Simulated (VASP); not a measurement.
# Li3Ta (I4/mmm) in VASP: further runs

The runs below take Li3Ta through single point, relaxation of cell and atoms, with PBE.

All numbers are computed with VASP 6.6.1; they aren't measurements. Logs are shortened: lines on timing, memory, paths and dates and some standing lists are left out, and cuts for length are marked.

## 1. The cell of the first run

It takes space group I4/mmm (No. 139, tetragonal). The conventional cell has a = 3.749 Å, b = 3.749 Å, c = 9.355 Å, α = 90.00°, β = 90.00°, γ = 90.00°. Within 3.5 Å of Li (site symmetry 4/mmm) lie 4 Ta at 2.65 Å and 8 Li at 3.00 Å. Li (site symmetry -4m2) has 8 Li at 2.65 to 3.00 Å and 4 Ta at 3.00 Å within 3.5 Å. Ta (site symmetry 4/mmm) has 12 Li at 2.65 to 3.00 Å within 3.5 Å.

## 2. Single point, PBE

INCAR reads:

```
  PREC = Accurate
  ENCUT = 520
  EDIFF = 1E-6
  ISMEAR = 0
  SIGMA = 0.1
  LREAL = F
  LASPH = T
  NELM = 80
  ALGO = Normal
  ISIF = 2
  LWAVE = F
  LCHARG = F
  GGA = PE
  NBANDS = 18
```

KPOINTS reads:

```
regular mesh
0
Gamma
  6 6 6
```

POSCAR reads:

```
Li3Ta
1.0
   -1.8745277393      1.8745277393      4.6776515857
    1.8745277393     -1.8745277393      4.6776515857
    1.8745277393      1.8745277393     -4.6776515857
Li Ta
3 1
Direct
    0.5000000000      0.5000000000      0.0000000000
    0.2500000000      0.7500000000      0.5000000000
    0.7500000000      0.2500000000      0.5000000000
    0.0000000000      0.0000000000      0.0000000000
```

Potentials or basis: VASP PAW PBE potentials, release 64 (Li_sv, Ta_pv).

Run with:

```sh
> cat potpaw_PBE.64/Li_sv/POTCAR potpaw_PBE.64/Ta_pv/POTCAR > POTCAR
> mpirun -np 1 vasp_std > vasp.out
```

OUTCAR:

```text
PREC = Accurate
   ENCUT = 520
   EDIFF = 1E-6
   ISMEAR = 0
   LREAL = F
   LASPH = T
   NELM = 80
   ISIF = 2
   GGA = PE

 ion  position               nearest neighbor table
   1  0.500  0.500  0.000-   4 2.65   4 2.65   4 2.65   4 2.65
   2  0.250  0.750  0.500-   4 3.00   4 3.00   4 3.00   4 3.00
   3  0.750  0.250  0.500-   4 3.00   4 3.00   4 3.00   4 3.00
   4  0.000  0.000  0.000-   1 2.65   1 2.65   1 2.65   1 2.65   3 3.00   2 3.00   3 3.00   2 3.00
                             3 3.00   3 3.00   2 3.00   2 3.00

  LATTYP: Found a body centered tetragonal cell.
 ALAT       =     3.7490554786
 C/A-ratio  =     2.4953760287

  Lattice vectors:

 A1 = (  -1.8745277393,   1.8745277393,   4.6776515857)
 A2 = (   1.8745277393,  -1.8745277393,   4.6776515857)
 A3 = (   1.8745277393,   1.8745277393,  -4.6776515857)

Analysis of symmetry for initial positions (statically):
=====================================================================
 Subroutine PRICEL returns:
 Original cell was already a primitive cell.

 Routine SETGRP: Setting up the symmetry group for a
 body centered tetragonal supercell.

 Subroutine GETGRP returns: Found 16 space group operations
 (whereof 16 operations were pure point group operations)
 out of a pool of 16 trial point group operations.

The static configuration has the point symmetry D_4h.

Analysis of symmetry for dynamics (positions and initial velocities):
=====================================================================
 Subroutine PRICEL returns:
 Original cell was already a primitive cell.

 Routine SETGRP: Setting up the symmetry group for a
 body centered tetragonal supercell.

 Subroutine GETGRP returns: Found 16 space group operations
 (whereof 16 operations were pure point group operations)
 out of a pool of 16 trial point group operations.

The dynamic configuration has the point symmetry D_4h.

 Subroutine INISYM returns: Found 16 space group operations
 (whereof 16 operations are pure point group operations),
 and found     1 'primitive' translations

----------------------------------------------------------------------------------------

                                     Primitive cell

  volume of cell :      65.7463

  direct lattice vectors                    reciprocal lattice vectors
    -1.874527739  1.874527739  4.677651586     0.000000000  0.266733850  0.106891245
     1.874527739 -1.874527739  4.677651586     0.266733850  0.000000000  0.106891245
     1.874527739  1.874527739 -4.677651586     0.266733850  0.266733850  0.000000000

  length of vectors
     5.376628390  5.376628390  5.376628390     0.287354632  0.287354632  0.377218628

  position of ions in fractional coordinates (direct lattice)
     0.500000000  0.500000000  0.000000000
     0.250000000  0.750000000  0.500000000
     0.750000000  0.250000000  0.500000000
     0.000000000  0.000000000  0.000000000

  ion indices of the primitive-cell ions
   primitive index   ion index
                 1           1
                 2           2
                 3           3
                 4           4

----------------------------------------------------------------------------------------

 KPOINTS: regular mesh

Automatic generation of k-mesh.
 Grid dimensions read from file:
 generate k-points for:    6    6    6

 Generating k-lattice:

  Cartesian coordinates                     Fractional coordinates (reciprocal lattice)
     0.000000000  0.044455642  0.017815207     0.166666667  0.000000000  0.000000000
     0.044455642  0.000000000  0.017815207     0.000000000  0.166666667  0.000000000
     0.044455642  0.044455642  0.000000000     0.000000000  0.000000000  0.166666667

  Length of vectors
     0.047892439  0.047892439  0.062869771

  Shift w.r.t. Gamma in fractional coordinates (k-lattice)
     0.000000000  0.000000000  0.000000000

 Subroutine IBZKPT returns following result:
 ===========================================

 Found     30 irreducible k-points:

 Following reciprocal coordinates:
            Coordinates               Weight
  0.000000  0.000000  0.000000      1.000000
  0.166667  0.000000 -0.000000      8.000000
  0.333333  0.000000  0.000000      8.000000
  0.500000  0.000000  0.000000      4.000000
  0.166667  0.166667 -0.000000      8.000000
  0.333333  0.166667  0.000000     16.000000
[... 16 lines left out ...]
 -0.333333 -0.333333  0.166667      8.000000
 -0.166667 -0.333333  0.166667      8.000000
 [... further k-points ...]
   k-points           NKPTS =     30   k-points in BZ     NKDIM =     30   number of bands    NBANDS=     18
   number of dos      NEDOS =    301   number of ions     NIONS =      4
   total plane-waves  NPLWV =  64000
   dimension x,y,z NGX =    40 NGY =   40 NGZ =   40
   dimension x,y,z NGXF=    80 NGYF=   80 NGZF=   80
   ions per type =               3   1
   NGX,Y,Z   is equivalent  to a cutoff of  12.37, 12.37, 12.37 a.u.
   NGXF,Y,Z  is equivalent  to a cutoff of  24.74, 24.74, 24.74 a.u.
 SYSTEM =  unknown system
   PREC   = accura    normal or accurate (medium, high low for compatibility)
   ISTART =      0    job   : 0-new  1-cont  2-samecut
   ICHARG =      2    charge: 1-file 2-atom 10-const
   ISPIN  =      1    spin polarized calculation?
   LNONCOLLINEAR =      F non collinear calculations
   LSORBIT =      F    spin-orbit coupling
   LASPH  =      T    aspherical Exc in radial PAW
   ENCUT  =  520.0 eV  38.22 Ry    6.18 a.u.  10.00 10.00 10.00*2*pi/ulx,y,z
   NELM   =     80;   NELMIN=  2; NELMDL= -5     # of ELM steps
   EDIFF  = 0.1E-05   stopping-criterion for ELM
   LREAL  =      F    real-space projection
   EDIFFG = 0.1E-04   stopping-criterion for IOM
   NSW    =      0    number of steps for IOM
   IBRION =     -1    ionic relax: 0-MD 1-quasi-New 2-CG
   NFREE  =      0    steps in history (QN), initial steepest desc. (CG)
   ISIF   =      2    stress and relaxation
   ISYM   =      2    0-nonsym 1-usesym 2-fastsym
   POTIM  = 0.5000    time-step for ionic-motion
   TEBEG  =    0.0;   TEEND  =   0.0 temperature during run
   PSTRESS=    0.0 pullay stress
   NELECT =      20.0000    total number of electrons
   NUPDOWN=      -1.0000    fix difference up-down
   EMIN   =  10.00;   EMAX   =-10.00  energy-range for DOS
   EFERMI =   0.00;   METHOD = LEGACY
   ISMEAR =     0;   SIGMA  =   0.10  broadening in eV -4-tet -1-fermi 0-gaus
   EFERMI_NEDOS =   21; number of points for ismear=-14 and -15
   IALGO  =     38    algorithm
   IMIX   =      4    mixing-type and parameters
     AMIX     =   0.40;   BMIX     =  1.00
     AMIX_MAG =   1.60;   BMIX_MAG =  1.00
  volume/ion in A,a.u.               =      16.44       110.92
  Fermi-wavevector in a.u.,A,eV,Ry     =   1.101018  2.080622 16.493526  1.212240
  Thomas-Fermi vector in A             =   2.237438
   LORBIT       =      0    0 simple, 1 ext, 2 COOP (PROOUT), +10 PAW based schemes
   GGA     = PE    functional components
   LHFCALC =     F    Hartree Fock is set to
   AEXX    =    0.0000 exact exchange contribution
   IVDW    =     0    specifies the selected vdW correction
   LEPSILON=     F    determine dielectric tensor
   LRPA    =     F    only Hartree local field effects (RPA)
 non-spin polarized calculation
 Gauss-broadening in eV      SIGMA  =   0.10
  energy-cutoff  :      520.00
  volume of cell :       65.75
 maximum number of plane-waves:      1798
   NGX = 19   NGY = 19   NGZ = 19

 number of electron      20.0000014 magnetization

 Free energy of the ion-electron system (eV)
  ---------------------------------------------------
  ext. energy  EPLUGINS =         0.00000000
  ---------------------------------------------------
  free energy    TOTEN  =       -14.07154630 eV

  energy without entropy =      -14.03510042  energy(sigma->0) =      -14.05332336

 E-fermi :   2.3567     XC(G=0):  -9.1798

 val. band max:        2.3381412955   @ k =   0.1667   0.1667  -0.0000
 cond. band min:       2.3649066960   @ k =  -0.3333  -0.3333   0.1667
 fundamental gap:      0.0267654005
 Fermi energy:         2.3567123290

 k-point     1 :       0.0000    0.0000    0.0000
  band No.  band energies     occupation
      1     -43.2347      2.00000
      2     -43.1768      2.00000
      3     -42.7165      2.00000
      4     -32.4097      2.00000
      5     -32.2943      2.00000
      6     -32.2943      2.00000
[... 10 lines left out ...]
     17       8.8366      0.00000
     18       9.2600      0.00000

 k-point     2 :       0.1667    0.0000   -0.0000
  band No.  band energies     occupation
      1     -43.2308      2.00000
      2     -43.1806      2.00000
      3     -42.7169      2.00000
      4     -32.4087      2.00000
      5     -32.3048      2.00000
      6     -32.2933      2.00000
[... 10 lines left out ...]
     17       8.8282      0.00000
     18       9.7688      0.00000

 k-point     3 :       0.3333    0.0000    0.0000
  band No.  band energies     occupation
      1     -43.2199      2.00000
      2     -43.1909      2.00000
      3     -42.7173      2.00000
      4     -32.4067      2.00000
      5     -32.3257      2.00000
      6     -32.2912      2.00000
[... 10 lines left out ...]
     17       9.1651      0.00000
     18      11.7737      0.00000

 k-point     4 :       0.5000    0.0000    0.0000
  band No.  band energies     occupation
      1     -43.2054      2.00000
      2     -43.2052      2.00000
      3     -42.7176      2.00000
      4     -32.4057      2.00000
      5     -32.3361      2.00000
      6     -32.2902      2.00000
[... 375 lines left out ...]
      4     -32.4066      2.00000
      5     -32.3257      2.00000
      6     -32.2912      2.00000
[... 10 lines left out ...]
     17      10.0286      0.00000
     18      11.8982      0.00000

 k-point    23 :      -0.3333   -0.3333    0.1667
  band No.  band energies     occupation
      1     -43.2273      2.00000
      2     -43.1839      2.00000
      3     -42.7171      2.00000
      4     -32.4075      2.00000
      5     -32.3051      2.00000
      6     -32.3032      2.00000
[... 10 lines left out ...]
     17      10.4555      0.00000
     18      10.5810      0.00000

 k-point    24 :      -0.1667   -0.3333    0.1667
  band No.  band energies     occupation
      1     -43.2308      2.00000
      2     -43.1806      2.00000
      3     -42.7170      2.00000
      4     -32.4085      2.00000
      5     -32.3048      2.00000
      6     -32.2933      2.00000
[... 10 lines left out ...]
     17       9.5648      0.00000
     18      10.8537      0.00000

 [... further k-points ...]

------------------------ aborting loop because EDIFF is reached ----------------------------------------

  FORCE on cell =-STRESS in cart. coord.  units (eV):
  Direction    XX          YY          ZZ          XY          YZ          ZX
  --------------------------------------------------------------------------------------
  -------------------------------------------------------------------------------------
  Total        0.0468070      0.0468070     -0.0036472      0.0000000      0.0000000      0.0000000
  in kB        1.1406438      1.1406438     -0.0888780      0.0000000      0.0000000      0.0000000
  external PRESSURE =       0.7308032 kB  Pullay stress =       0.0000000 kB

 VOLUME and BASIS-vectors are now :
 -----------------------------------------------------------------------------
  energy-cutoff  :      520.00
  volume of cell :       65.75
      direct lattice vectors                 reciprocal lattice vectors
    -1.874527739  1.874527739  4.677651586     0.000000000  0.266733850  0.106891245
     1.874527739 -1.874527739  4.677651586     0.266733850  0.000000000  0.106891245
     1.874527739  1.874527739 -4.677651586     0.266733850  0.266733850  0.000000000

 POSITION                                       TOTAL-FORCE (eV/Angst)
 -----------------------------------------------------------------------------------
      0.00000      0.00000      4.67765        -0.000000     -0.000000      0.000000
      1.87453     -0.00000      2.33883         0.000000      0.000000      0.000000
     -0.00000      1.87453      2.33883        -0.000000      0.000000     -0.000000
      0.00000      0.00000      0.00000        -0.000000     -0.000000      0.000000
 -----------------------------------------------------------------------------------
    total drift:                               -0.000000     -0.000000      0.000000

  FREE ENERGIE OF THE ION-ELECTRON SYSTEM (eV)
  ---------------------------------------------------
  free  energy   TOTEN  =       -14.0715463034 eV

  energy  without entropy=      -14.0351004198  energy(sigma->0) =      -14.05332336
```

It took 89 s on 1 thread of Oxide Virtual Turin-like, shared host; peak memory 0.21 GiB.

Results:

| Quantity | Value |
| --- | --- |
| Free energy | -14.0715 eV |
| Band gap on the k mesh | zero (bands 10 and 11 overlap by 0.49 eV) |

Caveat: the cutoff is under 1.25 times the usual one of these potentials, so pressure, stress and relaxed cells hold a basis-set (Pulay) error; spin-orbit coupling is left out, which moves the levels of the heavy elements.

## 3. Single point, PBE

This run uses another cell than the first one, of 13.31 Å³/atom.

INCAR reads:

```
ALGO = Normal ; EDIFF = 1E-6
ENCUT = 520 ; GGA = PE
ISIF = 2 ; ISMEAR = 0
LASPH = True ; LCHARG = False
LREAL = False ; LWAVE = False
NBANDS = 18 ; NELM = 100
PREC = Accurate ; SIGMA = 0.1
```

KPOINTS reads:

```
k-points
0
Gamma
  8 8 8
```

POSCAR reads:

```
Li3Ta
1.0
   -1.8131289043      1.8131289043      4.0501061239
    1.8131289043     -1.8131289043      4.0501061239
    1.8131289043      1.8131289043     -4.0501061239
Li Ta
3 1
Direct
    0.5000000000      0.5000000000      0.0000000000
    0.2500000000      0.7500000000      0.5000000000
    0.7500000000      0.2500000000      0.5000000000
    0.0000000000      0.0000000000      0.0000000000
```

Potentials or basis: VASP PAW PBE potentials, release 64 (Li_sv, Ta_pv).

Run with:

```sh
> cat potpaw_PBE.64/Li_sv/POTCAR potpaw_PBE.64/Ta_pv/POTCAR > POTCAR
> mpirun -np 1 vasp_std > vasp.out
```

Wall time 90 s (1 thread of Oxide Virtual Turin-like, shared host); peak memory 0.2 GiB.

It converged, with:

* Free energy: -13.6003 eV
* Band gap on the k mesh: zero (bands 10 and 11 overlap by 0.99 eV)

Levels at points of the mesh, in eV from the Fermi level:
| k point | band 8 | band 9 | band 10 | band 11 | band 12 | band 13 |
| --- | --- | --- | --- | --- | --- | --- |
| (0.00, 0.00, 0.00) | -1.31 | -0.63 | 0.04 | 0.04 | 1.13 | 1.88 |
| (0.50, 0.00, 0.00) | -2.08 | -1.36 | -0.10 | 0.06 | 1.10 | 2.12 |
| (0.50, 0.50, 0.00) | -0.80 | -0.40 | -0.24 | 0.00 | 0.31 | 0.50 |
| (0.50, 0.50, 0.50) | -2.25 | -1.09 | 0.37 | 1.28 | 1.28 | 1.95 |

Caveat: the cutoff is under 1.25 times the usual one of these potentials, so pressure, stress and relaxed cells hold a basis-set (Pulay) error; spin-orbit coupling is left out, which moves the levels of the heavy elements.

(Part 1 of 2 ends here.)

The gap in the log of VASP goes by the Fermi energy; the results here count the filled bands.